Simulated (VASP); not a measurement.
# Mn (Pm-3m) in VASP: further runs

The runs below take Mn through single point, relaxation of cell and atoms, with LDA.

All numbers are computed with VASP 6.6.1; they aren't measurements. Logs are shortened: lines on timing, memory, paths and dates and some standing lists are left out, and cuts for length are marked.

### Step 1. The cell of the first run

Symmetry: Pm-3m, No. 221, cubic system. Conventional cell: a = 2.230 Å, b = 2.230 Å, c = 2.230 Å, α = 90.00°, β = 90.00°, γ = 90.00°. Within 2.9 Å of Mn (site symmetry m-3m) lie 6 Mn at 2.23 Å.

### Step 2. Single point, LDA

Contents of INCAR:

```
SYSTEM = Mn
PREC = Accurate
ENCUT = 520
EDIFF = 1E-6
ISMEAR = -1
SIGMA = 0.1
LREAL = .False.
LASPH = .True.
NELM = 100
ALGO = Normal
ISIF = 2
LWAVE = .False.
LCHARG = .False.
NBANDS = 12
```

Contents of KPOINTS:

```
Automatic mesh
0
Gamma
  16 16 16
  0 0 0
```

Contents of POSCAR:

```
Mn
1.0
    2.2297844371      0.0000000000      0.0000000000
    0.0000000000      2.2297844371      0.0000000000
    0.0000000000      0.0000000000      2.2297844371
Mn
1
Direct
    0.0000000000      0.0000000000      0.0000000000
```

Potentials or basis: VASP PAW LDA potentials, release 64 (Mn_pv).

Command:

```bash
cat potpaw_LDA.64/Mn_pv/POTCAR > POTCAR
mpirun -np 1 vasp_std > vasp.out
```

OUTCAR:

```text
SYSTEM = Mn
   PREC = Accurate
   ENCUT = 520
   EDIFF = 1E-6
   ISMEAR = -1
   LREAL = .False.
   LASPH = .True.
   NELM = 100
   ISIF = 2

 ion  position               nearest neighbor table
   1  0.000  0.000  0.000-

  LATTYP: Found a simple cubic cell.
 ALAT       =     2.2297844371

  Lattice vectors:

 A1 = (   2.2297844371,   0.0000000000,   0.0000000000)
 A2 = (   0.0000000000,   2.2297844371,   0.0000000000)
 A3 = (   0.0000000000,   0.0000000000,   2.2297844371)

Analysis of symmetry for initial positions (statically):
=====================================================================
 Subroutine PRICEL returns:
 Original cell was already a primitive cell.

 Routine SETGRP: Setting up the symmetry group for a
 simple cubic supercell.

 Subroutine GETGRP returns: Found 48 space group operations
 (whereof 48 operations were pure point group operations)
 out of a pool of 48 trial point group operations.

The static configuration has the point symmetry O_h .

Analysis of symmetry for dynamics (positions and initial velocities):
=====================================================================
 Subroutine PRICEL returns:
 Original cell was already a primitive cell.

 Routine SETGRP: Setting up the symmetry group for a
 simple cubic supercell.

 Subroutine GETGRP returns: Found 48 space group operations
 (whereof 48 operations were pure point group operations)
 out of a pool of 48 trial point group operations.

The dynamic configuration has the point symmetry O_h .

 Subroutine INISYM returns: Found 48 space group operations
 (whereof 48 operations are pure point group operations),
 and found     1 'primitive' translations

----------------------------------------------------------------------------------------

                                     Primitive cell

  volume of cell :      11.0864

  direct lattice vectors                    reciprocal lattice vectors
     2.229784437  0.000000000  0.000000000     0.448473845  0.000000000  0.000000000
     0.000000000  2.229784437  0.000000000     0.000000000  0.448473845  0.000000000
     0.000000000  0.000000000  2.229784437     0.000000000  0.000000000  0.448473845

  length of vectors
     2.229784437  2.229784437  2.229784437     0.448473845  0.448473845  0.448473845

  position of ions in fractional coordinates (direct lattice)
     0.000000000  0.000000000  0.000000000

  ion indices of the primitive-cell ions
   primitive index   ion index
                 1           1

----------------------------------------------------------------------------------------

 KPOINTS: Automatic mesh

Automatic generation of k-mesh.
 Grid dimensions read from file:
 generate k-points for:   16   16   16

 Generating k-lattice:

  Cartesian coordinates                     Fractional coordinates (reciprocal lattice)
     0.028029615  0.000000000  0.000000000     0.062500000  0.000000000  0.000000000
     0.000000000  0.028029615  0.000000000     0.000000000  0.062500000  0.000000000
     0.000000000  0.000000000  0.028029615     0.000000000  0.000000000  0.062500000

  Length of vectors
     0.028029615  0.028029615  0.028029615

  Shift w.r.t. Gamma in fractional coordinates (k-lattice)
     0.000000000  0.000000000  0.000000000

 Subroutine IBZKPT returns following result:
 ===========================================

 Found    165 irreducible k-points:

 Following reciprocal coordinates:
            Coordinates               Weight
  0.000000  0.000000  0.000000      1.000000
  0.062500  0.000000  0.000000      6.000000
  0.125000  0.000000  0.000000      6.000000
  0.187500  0.000000  0.000000      6.000000
  0.250000  0.000000  0.000000      6.000000
  0.312500  0.000000  0.000000      6.000000
[... 16 lines left out ...]
  0.437500  0.125000  0.000000     24.000000
  0.500000  0.125000  0.000000     12.000000
 [... further k-points ...]
   k-points           NKPTS =    165   k-points in BZ     NKDIM =    165   number of bands    NBANDS=     12
   number of dos      NEDOS =    301   number of ions     NIONS =      1
   total plane-waves  NPLWV =   5832
   dimension x,y,z NGX =    18 NGY =   18 NGZ =   18
   dimension x,y,z NGXF=    36 NGYF=   36 NGZF=   36
   ions per type =               1
   NGX,Y,Z   is equivalent  to a cutoff of  13.42, 13.42, 13.42 a.u.
   NGXF,Y,Z  is equivalent  to a cutoff of  26.84, 26.84, 26.84 a.u.
 SYSTEM =  Mn
   PREC   = accura    normal or accurate (medium, high low for compatibility)
   ISTART =      0    job   : 0-new  1-cont  2-samecut
   ICHARG =      2    charge: 1-file 2-atom 10-const
   ISPIN  =      1    spin polarized calculation?
   LNONCOLLINEAR =      F non collinear calculations
   LSORBIT =      F    spin-orbit coupling
   LASPH  =      T    aspherical Exc in radial PAW
   ENCUT  =  520.0 eV  38.22 Ry    6.18 a.u.   4.15  4.15  4.15*2*pi/ulx,y,z
   NELM   =    100;   NELMIN=  2; NELMDL= -5     # of ELM steps
   EDIFF  = 0.1E-05   stopping-criterion for ELM
   LREAL  =      F    real-space projection
   EDIFFG = 0.1E-04   stopping-criterion for IOM
   NSW    =      0    number of steps for IOM
   IBRION =     -1    ionic relax: 0-MD 1-quasi-New 2-CG
   NFREE  =      0    steps in history (QN), initial steepest desc. (CG)
   ISIF   =      2    stress and relaxation
   ISYM   =      2    0-nonsym 1-usesym 2-fastsym
   POTIM  = 0.5000    time-step for ionic-motion
   TEBEG  =    0.0;   TEEND  =   0.0 temperature during run
   PSTRESS=    0.0 pullay stress
   NELECT =      13.0000    total number of electrons
   NUPDOWN=      -1.0000    fix difference up-down
   EMIN   =  10.00;   EMAX   =-10.00  energy-range for DOS
   EFERMI =   0.00;   METHOD = LEGACY
   ISMEAR =    -1;   SIGMA  =   0.10  broadening in eV -4-tet -1-fermi 0-gaus
   EFERMI_NEDOS =   21; number of points for ismear=-14 and -15
   IALGO  =     38    algorithm
   IMIX   =      4    mixing-type and parameters
     AMIX     =   0.40;   BMIX     =  1.00
     AMIX_MAG =   1.60;   BMIX_MAG =  1.00
  volume/ion in A,a.u.               =      11.09        74.81
  Fermi-wavevector in a.u.,A,eV,Ry     =   1.726340  3.262310 40.548773  2.980251
  Thomas-Fermi vector in A             =   2.801671
   LORBIT       =      0    0 simple, 1 ext, 2 COOP (PROOUT), +10 PAW based schemes
   GGA     = CA    functional components
   LHFCALC =     F    Hartree Fock is set to
   AEXX    =    0.0000 exact exchange contribution
   IVDW    =     0    specifies the selected vdW correction
   LEPSILON=     F    determine dielectric tensor
   LRPA    =     F    only Hartree local field effects (RPA)
 non-spin polarized calculation
  energy-cutoff  :      520.00
  volume of cell :       11.09
 maximum number of plane-waves:       308
 NGX is ok and might be reduce to    18
   NGX =  9   NGY =  9   NGZ =  9

 number of electron      12.9999997 magnetization

 Free energy of the ion-electron system (eV)
  ---------------------------------------------------
  ext. energy  EPLUGINS =         0.00000000
  ---------------------------------------------------
  free energy    TOTEN  =        -9.25550525 eV

  energy without entropy =       -9.19843054  energy(sigma->0) =       -9.22696789

 E-fermi :  10.2280     XC(G=0): -14.0480

 val. band max:       10.2260840702   @ k =   0.5000   0.3750   0.2500
 cond. band min:      10.2354173871   @ k =   0.5000   0.2500   0.0000
 fundamental gap:      0.0093333169
 Fermi energy:        10.2280275035

 k-point     1 :       0.0000    0.0000    0.0000
  band No.  band energies     occupation
      1     -37.0184      2.00000
      2     -37.0184      2.00000
      3     -37.0184      2.00000
      4       1.9708      2.00000
      5       6.2126      2.00000
      6       6.2126      2.00000
      7      12.0553      0.00000
      8      12.0553      0.00000
      9      12.0553      0.00000
     10      31.4709      0.00000
     11      31.4709      0.00000
     12      31.4709      0.00000

 k-point     2 :       0.0625    0.0000    0.0000
  band No.  band energies     occupation
      1     -37.0623      2.00000
      2     -37.0146      2.00000
      3     -37.0146      2.00000
      4       2.1069      2.00000
      5       6.2410      2.00000
      6       6.3100      2.00000
      7      11.9662      0.00000
      8      11.9662      0.00000
      9      12.0622      0.00000
     10      30.1645      0.00000
     11      31.6755      0.00000
     12      31.6755      0.00000

 k-point     3 :       0.1250    0.0000    0.0000
  band No.  band energies     occupation
      1     -37.1866      2.00000
      2     -37.0039      2.00000
      3     -37.0039      2.00000
      4       2.5014      2.00000
      5       6.3224      2.00000
      6       6.5943      2.00000
      7      11.7189      0.00000
      8      11.7189      0.00000
      9      12.0819      0.00000
     10      27.7357      0.00000
     11      32.2703      0.00000
     12      32.2703      0.00000
[... 286 lines left out ...]
 k-point    23 :       0.4375    0.1250    0.0000
  band No.  band energies     occupation
      1     -38.0636      2.00000
      2     -37.0813      2.00000
      3     -36.9093      2.00000
      4       6.5438      2.00000
      5       7.3362      2.00000
      6       8.0192      2.00000
      7      10.1503      1.37015
      8      11.3759      0.00002
      9      11.9442      0.00000
     10      18.0406      0.00000
     11      31.9057      0.00000
     12      36.0786      0.00000

 k-point    24 :       0.5000    0.1250    0.0000
  band No.  band energies     occupation
      1     -38.1039      2.00000
      2     -37.0771      2.00000
      3     -36.9055      2.00000
      4       6.8244      2.00000
      5       7.4950      2.00000
      6       7.7556      2.00000
      7      10.0834      1.61893
      8      11.6259      0.00000
      9      11.9527      0.00000
     10      17.5375      0.00000
     11      32.0774      0.00000
     12      36.6926      0.00000

 [... further k-points ...]

------------------------ aborting loop because EDIFF is reached ----------------------------------------

  FORCE on cell =-STRESS in cart. coord.  units (eV):
  Direction    XX          YY          ZZ          XY          YZ          ZX
  --------------------------------------------------------------------------------------
  -------------------------------------------------------------------------------------
  Total        0.0581234      0.0581234      0.0581234      0.0000000      0.0000000      0.0000000
  in kB        8.3998749      8.3998749      8.3998749      0.0000000      0.0000000      0.0000000
  external PRESSURE =       8.3998749 kB  Pullay stress =       0.0000000 kB

 VOLUME and BASIS-vectors are now :
 -----------------------------------------------------------------------------
  energy-cutoff  :      520.00
  volume of cell :       11.09
      direct lattice vectors                 reciprocal lattice vectors
     2.229784437  0.000000000  0.000000000     0.448473845  0.000000000  0.000000000
     0.000000000  2.229784437  0.000000000     0.000000000  0.448473845  0.000000000
     0.000000000  0.000000000  2.229784437     0.000000000  0.000000000  0.448473845

 POSITION                                       TOTAL-FORCE (eV/Angst)
 -----------------------------------------------------------------------------------
      0.00000      0.00000      0.00000         0.000000      0.000000      0.000000
 -----------------------------------------------------------------------------------
    total drift:                                0.000000      0.000000     -0.000000

  FREE ENERGIE OF THE ION-ELECTRON SYSTEM (eV)
  ---------------------------------------------------
  free  energy   TOTEN  =        -9.2555052457 eV

  energy  without entropy=       -9.1984305428  energy(sigma->0) =       -9.22696789
```

Run time: 9.8 s. Hardware: 1 thread of AMD EPYC 9R45 (Zen 5), shared host; peak memory 0.09 GiB.

Results:

- Free energy: -9.2555 eV
- Pressure: 0.8 GPa

Caveat: the run has no spin polarisation.

### Step 3. Single point, LDA (volume scaled by 1.04)

Contents of INCAR:

```
SYSTEM = Mn
  ALGO = Normal
  EDIFF = 1E-6
  ENCUT = 520
  GGA = CA
  ISIF = 2
  ISMEAR = -1
  LASPH = .True.
  LCHARG = .False.
  LREAL = .False.
  LWAVE = .False.
  NBANDS = 12
  NELM = 80
  PREC = Accurate
  SIGMA = 0.1
```

Contents of KPOINTS:

```
k-points
0
Gamma
  16 16 16
  0 0 0
```

Contents of POSCAR:

```
Mn
1.0
    2.2591270709      0.0000000000      0.0000000000
    0.0000000000      2.2591270709      0.0000000000
    0.0000000000      0.0000000000      2.2591270709
Mn
1
Direct
    0.0000000000      0.0000000000      0.0000000000
```

Potentials or basis: VASP PAW LDA potentials, release 64 (Mn_pv).

Command:

```bash
cat potpaw_LDA.64/Mn_pv/POTCAR > POTCAR
mpirun -np 1 vasp_std > vasp.out
```

OUTCAR:

```text
SYSTEM = Mn
   EDIFF = 1E-6
   ENCUT = 520
   GGA = CA
   ISIF = 2
   ISMEAR = -1
   LASPH = .True.
   LREAL = .False.
   NELM = 80
   PREC = Accurate

 ion  position               nearest neighbor table
   1  0.000  0.000  0.000-

  LATTYP: Found a simple cubic cell.
 ALAT       =     2.2591270709

  Lattice vectors:

 A1 = (   2.2591270709,   0.0000000000,   0.0000000000)
 A2 = (   0.0000000000,   2.2591270709,   0.0000000000)
 A3 = (   0.0000000000,   0.0000000000,   2.2591270709)

Analysis of symmetry for initial positions (statically):
=====================================================================
 Subroutine PRICEL returns:
 Original cell was already a primitive cell.

 Routine SETGRP: Setting up the symmetry group for a
 simple cubic supercell.

 Subroutine GETGRP returns: Found 48 space group operations
 (whereof 48 operations were pure point group operations)
 out of a pool of 48 trial point group operations.

The static configuration has the point symmetry O_h .

Analysis of symmetry for dynamics (positions and initial velocities):
[... 167 lines left out ...]
      2     -37.5932      2.00000
      3     -37.5932      2.00000
      4       1.5982      2.00000
      5       5.8596      2.00000
      6       5.8596      2.00000
      7      11.3969      0.00000
      8      11.3969      0.00000
      9      11.3969      0.00000
     10      30.4012      0.00000
     11      30.4012      0.00000
     12      30.4012      0.00000
[... 331 lines left out ...]
 k-point    24 :       0.5000    0.1250    0.0000
  band No.  band energies     occupation
      1     -38.5593      2.00000
      2     -37.6460      2.00000
      3     -37.4934      2.00000
      4       6.3720      2.00000
      5       7.0561      2.00000
      6       7.3178      2.00000
      7       9.5382      1.57501
      8      11.0078      0.00000
      9      11.3002      0.00000
     10      16.6277      0.00000
     11      31.1423      0.00000
     12      35.5944      0.00000

 [... further k-points ...]

------------------------ aborting loop because EDIFF is reached ----------------------------------------

  FORCE on cell =-STRESS in cart. coord.  units (eV):
  Direction    XX          YY          ZZ          XY          YZ          ZX
  --------------------------------------------------------------------------------------
  -------------------------------------------------------------------------------------
  Total       -0.6098287     -0.6098287     -0.6098287      0.0000000     -0.0000000      0.0000000
  in kB      -84.7415642    -84.7415642    -84.7415642      0.0000000     -0.0000000      0.0000000
  external PRESSURE =     -84.7415642 kB  Pullay stress =       0.0000000 kB

 VOLUME and BASIS-vectors are now :
 -----------------------------------------------------------------------------
  energy-cutoff  :      520.00
  volume of cell :       11.53
      direct lattice vectors                 reciprocal lattice vectors
     2.259127071  0.000000000  0.000000000     0.442648850  0.000000000  0.000000000
     0.000000000  2.259127071  0.000000000     0.000000000  0.442648850  0.000000000
     0.000000000  0.000000000  2.259127071     0.000000000  0.000000000  0.442648850

 POSITION                                       TOTAL-FORCE (eV/Angst)
 -----------------------------------------------------------------------------------
      0.00000      0.00000      0.00000         0.000000      0.000000      0.000000
 -----------------------------------------------------------------------------------
    total drift:                                0.000000      0.000000     -0.000000

  FREE ENERGIE OF THE ION-ELECTRON SYSTEM (eV)
  ---------------------------------------------------
  free  energy   TOTEN  =        -9.2446724670 eV

  energy  without entropy=       -9.1845655008  energy(sigma->0) =       -9.21461898
```

OSZICAR:

```text
N       E                     dE             d eps       ncg     rms          rms(c)
DAV:   1     0.810480717948E+02    0.81048E+02   -0.77900E+03  4024   0.137E+03
DAV:   2    -0.891085417540E+01   -0.89959E+02   -0.86237E+02  4068   0.315E+02
DAV:   3    -0.103942118735E+02   -0.14834E+01   -0.14787E+01  4320   0.485E+01
DAV:   4    -0.104040009461E+02   -0.97891E-02   -0.97885E-02  4324   0.380E+00
DAV:   5    -0.104041413438E+02   -0.14040E-03   -0.14040E-03  4340   0.455E-01    0.116E+01
DAV:   6    -0.930906102013E+01    0.10951E+01   -0.41865E+00  4152   0.357E+01    0.172E+00
DAV:   7    -0.925434864467E+01    0.54712E-01   -0.18181E-01  4324   0.764E+00    0.964E-01
DAV:   8    -0.924481065135E+01    0.95380E-02   -0.36906E-03  4592   0.793E-01    0.139E-01
DAV:   9    -0.924466459600E+01    0.14606E-03   -0.43799E-04  4200   0.339E-01    0.200E-02
DAV:  10    -0.924467280986E+01   -0.82139E-05   -0.55671E-06  4292   0.313E-02    0.636E-03
DAV:  11    -0.924467246699E+01    0.34287E-06   -0.95468E-07  2612   0.169E-02
   1 F= -.92446725E+01 E0= -.92146190E+01  d E =-.601070E-01
```

It took 10 s on 1 thread of AMD EPYC 9R45 (Zen 5), shared host; peak memory 0.09 GiB.

What came out:

```
Free energy : -9.2447 eV
Pressure    : -8.5 GPa
```

Caveat: the run has no spin polarisation. Spin polarisation is off, so any magnetic state and its effect on volume and gap are missing.

### Step 4. Single point, LDA (volume scaled by 1.08)

Contents of INCAR:

```
SYSTEM = Mn
PREC = Accurate
ENCUT = 520
EDIFF = 1E-7
ISMEAR = -1
SIGMA = 0.1
LREAL = .FALSE.
LASPH = .TRUE.
NELM = 100
ALGO = Normal
ISIF = 2
LWAVE = .FALSE.
LCHARG = .FALSE.
NBANDS = 12
```

Contents of KPOINTS:

```
regular mesh
0
G
  16 16 16
  0 0 0
```

Contents of POSCAR:

```
Mn
1.0
    2.2877266522      0.0000000000      0.0000000000
    0.0000000000      2.2877266522      0.0000000000
    0.0000000000      0.0000000000      2.2877266522
Mn
1
Direct
    0.0000000000      0.0000000000      0.0000000000
```

Command:

```bash
cat potpaw_LDA.64/Mn_pv/POTCAR > POTCAR
mpirun -np 1 vasp_std > vasp.out
```

Run time: 11 s. Hardware: 1 thread of AMD EPYC 9R45 (Zen 5), shared host; peak memory 0.1 GiB.

It converged, with:

```
Free energy : -9.2106 eV
Pressure    : -16.0 GPa
```

Levels at points of the mesh, in eV from the Fermi level:
```
           k point  band 4  band 5  band 6  band 7  band 8  band 9
(0.00, 0.00, 0.00)   -7.89   -3.62   -3.62    1.64    1.64    1.64
(0.50, 0.00, 0.00)   -3.59   -2.91   -0.92   -0.17   -0.17    1.80
(0.50, 0.50, 0.00)   -4.87   -2.22    0.21    0.21    2.92    6.07
(0.50, 0.50, 0.50)   -3.37   -3.37   -3.37    3.02    3.02   12.14
```

Caveat: the run has no spin polarisation. Spin polarisation is off, so any magnetic state and its effect on volume and gap are missing.

[end of part 1 of 2]
